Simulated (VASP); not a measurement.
# WS2 (R3m) in VASP: a series of runs, part 2 of 2

VASP 6.6.1. The steps go on from the part before.

### Step 4. Single point, PBE

This run uses another cell than the first one, of 14.25 Å³/atom, 0.940 times its volume.

INCAR reads:

```
SYSTEM = WS2
PREC = Accurate
ENCUT = 500
EDIFF = 1E-6
ISMEAR = 0
SIGMA = 0.01
LREAL = .False.
LASPH = .True.
NELM = 120
ALGO = Normal
ISIF = 2
LWAVE = .False.
LCHARG = .False.
GGA = PE
NBANDS = 20
GGA_COMPAT = .False.
```

KPOINTS reads:

```
Automatic mesh
0
Gamma
  3 3 3
  0 0 0
```

POSCAR reads:

```
WS2
1.0
    1.4711708300      0.8493814800      5.7015643800
   -1.4711708300      0.8493814800      5.7015643800
    0.0000000000     -1.6987619900      5.7015643800
W S
1 2
Direct
    0.0044212452      0.0044212452      0.0044212452
    0.2477000000      0.2477000000      0.2477000000
    0.4190000000      0.4190000000      0.4190000000
```

Potentials or basis: VASP PAW PBE potentials, release 64 (W_sv, S).

Started as:

```bash
> cat potpaw_PBE.64/W_sv/POTCAR potpaw_PBE.64/S/POTCAR > POTCAR
> mpirun -np 1 vasp_std > vasp.out
```

OUTCAR:

```text
SYSTEM = WS2
   PREC = Accurate
   ENCUT = 500
   EDIFF = 1E-6
   ISMEAR = 0
   LREAL = .False.
   LASPH = .True.
   NELM = 120
   ISIF = 2
   GGA = PE

 ion  position               nearest neighbor table
   1  0.004  0.004  0.004-   3 2.19   3 2.19   3 2.19   2 2.29   2 2.29   2 2.29
   2  0.248  0.248  0.248-   1 2.29   1 2.29   1 2.29
   3  0.419  0.419  0.419-   1 2.19   1 2.19   1 2.19

  LATTYP: Found a trigonal (rhomboedric) cell.
 ALAT       =     5.9492544818
 COS(alpha) =     0.8776986275

  Lattice vectors:

 A1 = (   1.4711708300,   0.8493814800,   5.7015643800)
 A2 = (  -1.4711708300,   0.8493814800,   5.7015643800)
 A3 = (   0.0000000000,  -1.6987619900,   5.7015643800)

Analysis of symmetry for initial positions (statically):
=====================================================================
 Subroutine PRICEL returns:
 Original cell was already a primitive cell.

 Routine SETGRP: Setting up the symmetry group for a
 trigonal (rhombohedral) supercell.

 Subroutine GETGRP returns: Found  6 space group operations
 (whereof  6 operations were pure point group operations)
 out of a pool of 12 trial point group operations.

The static configuration has the point symmetry C_3v.

Analysis of symmetry for dynamics (positions and initial velocities):
=====================================================================
 Subroutine PRICEL returns:
 Original cell was already a primitive cell.

 Routine SETGRP: Setting up the symmetry group for a
 trigonal (rhombohedral) supercell.

 Subroutine GETGRP returns: Found  6 space group operations
 (whereof  6 operations were pure point group operations)
 out of a pool of 12 trial point group operations.

The dynamic configuration has the point symmetry C_3v.

 Subroutine INISYM returns: Found  6 space group operations
 (whereof  6 operations are pure point group operations),
 and found     1 'primitive' translations

----------------------------------------------------------------------------------------

                                     Primitive cell

  volume of cell :      42.7475

  direct lattice vectors                    reciprocal lattice vectors
     1.471170830  0.849381480  5.701564380     0.339865357  0.196221290  0.058463476
    -1.471170830  0.849381480  5.701564380    -0.339865357  0.196221290  0.058463476
     0.000000000 -1.698761990  5.701564380     0.000000000 -0.392442581  0.058463509

  length of vectors
     5.949254482  5.949254482  5.949254464     0.396773530  0.396773530  0.396773438

  position of ions in fractional coordinates (direct lattice)
     0.004421245  0.004421245  0.004421245
     0.247700000  0.247700000  0.247700000
     0.419000000  0.419000000  0.419000000

  ion indices of the primitive-cell ions
   primitive index   ion index
                 1           1
                 2           2
                 3           3

----------------------------------------------------------------------------------------

 KPOINTS: Automatic mesh

Automatic generation of k-mesh.
 Grid dimensions read from file:
 generate k-points for:    3    3    3

 Generating k-lattice:

  Cartesian coordinates                     Fractional coordinates (reciprocal lattice)
     0.113288452  0.065407097  0.019487825     0.333333333 -0.000000000 -0.000000000
    -0.113288452  0.065407097  0.019487825    -0.000000000  0.333333333 -0.000000000
     0.000000000 -0.130814194  0.019487836    -0.000000000 -0.000000000  0.333333333

  Length of vectors
     0.132257843  0.132257843  0.132257813

  Shift w.r.t. Gamma in fractional coordinates (k-lattice)
     0.000000000  0.000000000  0.000000000

 Subroutine IBZKPT returns following result:
 ===========================================

 Found      6 irreducible k-points:

 Following reciprocal coordinates:
            Coordinates               Weight
  0.000000  0.000000  0.000000      1.000000
  0.333333  0.000000  0.000000      6.000000
  0.333333  0.333333  0.000000      6.000000
 -0.333333  0.333333  0.000000      6.000000
  0.333333  0.333333  0.333333      2.000000
 -0.333333  0.333333  0.333333      6.000000
   k-points           NKPTS =      6   k-points in BZ     NKDIM =      6   number of bands    NBANDS=     20
   number of dos      NEDOS =    301   number of ions     NIONS =      3
   total plane-waves  NPLWV = 110592
   dimension x,y,z NGX =    48 NGY =   48 NGZ =   48
   dimension x,y,z NGXF=    96 NGYF=   96 NGZF=   96
   ions per type =               1   2
   NGX,Y,Z   is equivalent  to a cutoff of  13.41, 13.41, 13.41 a.u.
   NGXF,Y,Z  is equivalent  to a cutoff of  26.83, 26.83, 26.83 a.u.
 SYSTEM =  WS2
   PREC   = accura    normal or accurate (medium, high low for compatibility)
   ISTART =      0    job   : 0-new  1-cont  2-samecut
   ICHARG =      2    charge: 1-file 2-atom 10-const
   ISPIN  =      1    spin polarized calculation?
   LNONCOLLINEAR =      F non collinear calculations
   LSORBIT =      F    spin-orbit coupling
   LASPH  =      T    aspherical Exc in radial PAW
   ENCUT  =  500.0 eV  36.75 Ry    6.06 a.u.  10.85 10.85 10.85*2*pi/ulx,y,z
   NELM   =    120;   NELMIN=  2; NELMDL= -5     # of ELM steps
   EDIFF  = 0.1E-05   stopping-criterion for ELM
   LREAL  =      F    real-space projection
   EDIFFG = 0.1E-04   stopping-criterion for IOM
   NSW    =      0    number of steps for IOM
   IBRION =     -1    ionic relax: 0-MD 1-quasi-New 2-CG
   NFREE  =      0    steps in history (QN), initial steepest desc. (CG)
   ISIF   =      2    stress and relaxation
   ISYM   =      2    0-nonsym 1-usesym 2-fastsym
   POTIM  = 0.5000    time-step for ionic-motion
   TEBEG  =    0.0;   TEEND  =   0.0 temperature during run
   PSTRESS=    0.0 pullay stress
   NELECT =      26.0000    total number of electrons
   NUPDOWN=      -1.0000    fix difference up-down
   EMIN   =  10.00;   EMAX   =-10.00  energy-range for DOS
   EFERMI =   0.00;   METHOD = LEGACY
   ISMEAR =     0;   SIGMA  =   0.01  broadening in eV -4-tet -1-fermi 0-gaus
   EFERMI_NEDOS =   21; number of points for ismear=-14 and -15
   IALGO  =     38    algorithm
   IMIX   =      4    mixing-type and parameters
     AMIX     =   0.40;   BMIX     =  1.00
     AMIX_MAG =   1.60;   BMIX_MAG =  1.00
  volume/ion in A,a.u.               =      14.25        96.16
  Fermi-wavevector in a.u.,A,eV,Ry     =   1.387061  2.621166 26.176775  1.923939
  Thomas-Fermi vector in A             =   2.511318
   LORBIT       =      0    0 simple, 1 ext, 2 COOP (PROOUT), +10 PAW based schemes
   GGA     = PE    functional components
   LHFCALC =     F    Hartree Fock is set to
   AEXX    =    0.0000 exact exchange contribution
   IVDW    =     0    specifies the selected vdW correction
   LEPSILON=     F    determine dielectric tensor
   LRPA    =     F    only Hartree local field effects (RPA)
 non-spin polarized calculation
 Gauss-broadening in eV      SIGMA  =   0.01
  energy-cutoff  :      500.00
  volume of cell :       42.75
 maximum number of plane-waves:      1107
 NGX is ok and might be reduce to    48
   NGX = 21   NGY = 21   NGZ = 21

 number of electron      26.0000001 magnetization

 Free energy of the ion-electron system (eV)
  ---------------------------------------------------
  ext. energy  EPLUGINS =         0.00000000
  ---------------------------------------------------
  free energy    TOTEN  =       -21.57981543 eV

  energy without entropy =      -21.57981543  energy(sigma->0) =      -21.57981543

 E-fermi :  10.8205     XC(G=0): -12.0937

 val. band max:       10.6773681382   @ k =   0.3333   0.3333   0.3333
 cond. band min:      12.1129348340   @ k =  -0.3333   0.3333   0.0000
 fundamental gap:      1.4355666958
 Fermi energy:        10.8204577541

 k-point     1 :       0.0000    0.0000    0.0000
  band No.  band energies     occupation
      1     -63.6304      2.00000
      2     -28.3209      2.00000
      3     -27.7380      2.00000
      4     -27.7380      2.00000
      5      -6.8309      2.00000
      6      -3.8863      2.00000
[... 12 lines left out ...]
     19      19.0928      0.00000
     20      20.4795      0.00000
[... 93 lines left out ...]
 k-point     6 :      -0.3333    0.3333    0.3333
  band No.  band energies     occupation
      1     -63.5894      2.00000
      2     -28.3634      2.00000
      3     -28.1925      2.00000
      4     -27.8794      2.00000
      5      -4.4157      2.00000
      6      -3.8908      2.00000
[... 12 lines left out ...]
     19      18.1741      0.00000
     20      20.3456      0.00000

------------------------ aborting loop because EDIFF is reached ----------------------------------------

  FORCE on cell =-STRESS in cart. coord.  units (eV):
  Direction    XX          YY          ZZ          XY          YZ          ZX
  --------------------------------------------------------------------------------------
  -------------------------------------------------------------------------------------
  Total       17.0277704     17.0277818     16.7840538      0.0000000      0.0000010      0.0000000
  in kB      638.2008215    638.2012452    629.0663234      0.0000000      0.0000357      0.0000000
  external PRESSURE =     635.1561301 kB  Pullay stress =       0.0000000 kB

 VOLUME and BASIS-vectors are now :
 -----------------------------------------------------------------------------
  energy-cutoff  :      500.00
  volume of cell :       42.75
      direct lattice vectors                 reciprocal lattice vectors
     1.471170830  0.849381480  5.701564380     0.339865357  0.196221290  0.058463476
    -1.471170830  0.849381480  5.701564380    -0.339865357  0.196221290  0.058463476
     0.000000000 -1.698761990  5.701564380     0.000000000 -0.392442581  0.058463509

 POSITION                                       TOTAL-FORCE (eV/Angst)
 -----------------------------------------------------------------------------------
      0.00000      0.00000      0.07562         0.000000     -0.000000     -4.222326
      0.00000      0.00000      4.23683         0.000000     -0.000000     -2.529009
      0.00000      0.00000      7.16687         0.000000      0.000000      6.751335
 -----------------------------------------------------------------------------------
    total drift:                               -0.000000      0.000014     -0.000102

  FREE ENERGIE OF THE ION-ELECTRON SYSTEM (eV)
  ---------------------------------------------------
  free  energy   TOTEN  =       -21.5798154318 eV

  energy  without entropy=      -21.5798154318  energy(sigma->0) =      -21.57981543
```

OSZICAR:

```text
N       E                     dE             d eps       ncg     rms          rms(c)
DAV:   1     0.211475086411E+03    0.21148E+03   -0.12780E+04   240   0.130E+03
DAV:   2    -0.101716615876E+02   -0.22165E+03   -0.21157E+03   284   0.357E+02
DAV:   3    -0.224457332962E+02   -0.12274E+02   -0.12175E+02   288   0.793E+01
DAV:   4    -0.226152942946E+02   -0.16956E+00   -0.16945E+00   288   0.100E+01
DAV:   5    -0.226174619920E+02   -0.21677E-02   -0.21676E-02   272   0.122E+00    0.420E+01
DAV:   6    -0.217223140918E+02    0.89515E+00   -0.21874E+00   276   0.115E+01    0.194E+01
DAV:   7    -0.215991024014E+02    0.12321E+00   -0.78823E-01   268   0.513E+00    0.500E+00
DAV:   8    -0.215840352136E+02    0.15067E-01   -0.21303E-01   260   0.287E+00    0.231E+00
DAV:   9    -0.215807110805E+02    0.33241E-02   -0.12951E-02   288   0.790E-01    0.112E+00
DAV:  10    -0.215797934637E+02    0.91762E-03   -0.68437E-03   272   0.549E-01    0.259E-01
DAV:  11    -0.215798117660E+02   -0.18302E-04   -0.35896E-04   268   0.144E-01    0.685E-02
DAV:  12    -0.215798125065E+02   -0.74051E-06   -0.24048E-05   304   0.408E-02    0.365E-02
DAV:  13    -0.215798150895E+02   -0.25830E-05   -0.41649E-06   268   0.147E-02    0.682E-03
DAV:  14    -0.215798154318E+02   -0.34227E-06   -0.59275E-07   164   0.514E-03
   1 F= -.21579815E+02 E0= -.21579815E+02  d E =-.502189E-92
```

It took 28 s on 1 thread of AMD EPYC 7R43 (Zen 3), shared host; peak memory 0.27 GiB.

Results:

```
Free energy            : -21.5798 eV
Pressure               : 63.5 GPa
Largest force          : 6.751 eV/Å
Band gap on the k mesh : 1.44 eV, indirect (least direct gap 2.44 eV)
```

Forces on the atoms (eV/Å):
```
W    0.000  0.000 -4.222
S    0.000  0.000 -2.529
S    0.000  0.000  6.751
```

Caveat: the k points lie up to 0.83 Å⁻¹ apart; spin-orbit coupling is left out, which moves the levels of the heavy elements; forces of over 1 eV/Å act on the atoms, so gaps and moduli don't describe the material at rest. PBE gaps usually lie below the measured ones, often by a third to a half.

### Step 5. Single point, PBE

This run uses another cell than the first one, of 16.07 Å³/atom, 1.060 times its volume.

INCAR, as its differences from that of step 4:

```diff
@@ -12,4 +12,6 @@
 LWAVE = .False.
-LCHARG = .False.
+LCHARG = .True.
 GGA = PE
+LELF = .True.
+LVHAR = .True.
 NBANDS = 20
```

KPOINTS is that of step 4.

POSCAR reads:

```
WS2
1.0
    1.5312841100      0.8840879300      5.9345351000
   -1.5312841100      0.8840879300      5.9345351000
    0.0000000000     -1.7681748300      5.9345351000
W S
1 2
Direct
    0.0044212452      0.0044212452      0.0044212452
    0.2477000000      0.2477000000      0.2477000000
    0.4190000000      0.4190000000      0.4190000000
```

Started as:

```bash
> cat potpaw_PBE.64/W_sv/POTCAR potpaw_PBE.64/S/POTCAR > POTCAR
> mpirun -np 1 vasp_std > vasp.out
```

Wall time 30 s (1 thread of AMD EPYC 7R43 (Zen 3), shared host); peak memory 0.26 GiB.

Results (log left out):

```
Free energy            : -23.0227 eV
Pressure               : 24.6 GPa
Largest force          : 3.275 eV/Å
Band gap on the k mesh : 1.40 eV, indirect (least direct gap 2.13 eV)
```

Forces in eV/Å, atoms in the order of the input:
```
W    0.000  0.000 -3.259
S    0.000  0.000 -0.016
S    0.000  0.000  3.275
```

Stress tensor (GPa, compression positive):
```
25.11  0.00  0.00
 0.00 25.11  0.00
 0.00  0.00 23.67
```

Levels at points of the mesh, in eV from the valence-band top:
| k point | band 10 | band 11 | band 12 | band 13 | band 14 | band 15 | band 16 | band 17 |
| --- | --- | --- | --- | --- | --- | --- | --- | --- |
| (0.00, 0.00, 0.00) | -2.35 | -2.35 | -1.95 | -1.04 | 2.31 | 2.31 | 2.99 | 2.99 |

Caveat: the k points lie up to 0.80 Å⁻¹ apart; spin-orbit coupling is left out, which moves the levels of the heavy elements; forces of over 1 eV/Å act on the atoms, so gaps and moduli don't describe the material at rest. A k mesh can miss the band edges.

### Step 6. Summary

```tsv
cell	gap on the mesh (eV)	pressure (GPa)	largest force (eV/Å)
a = 6.073 Å, angles 28.6°, 3 atoms	1.42	41.4	4.84
a = 5.949 Å, angles 28.6°, 3 atoms	1.44	63.5	6.75
a = 6.192 Å, angles 28.6°, 3 atoms	1.40	24.6	3.28
```

Alike in all rows: task single point; level PBE; potentials or basis VASP PAW PBE potentials, release 64 (W_sv, S); no spin polarisation; k mesh 3 × 3 × 3; cutoff (eV) 500; smearing gaussian 0.01 eV.

Caveats: all runs use coarse meshes; spin-orbit coupling is left out, which moves the levels of the heavy elements; forces of over 1 eV/Å act on the atoms, so gaps and moduli don't describe the material at rest.

Total energies depend on the potentials used, so only differences within one code and one set of settings carry meaning.
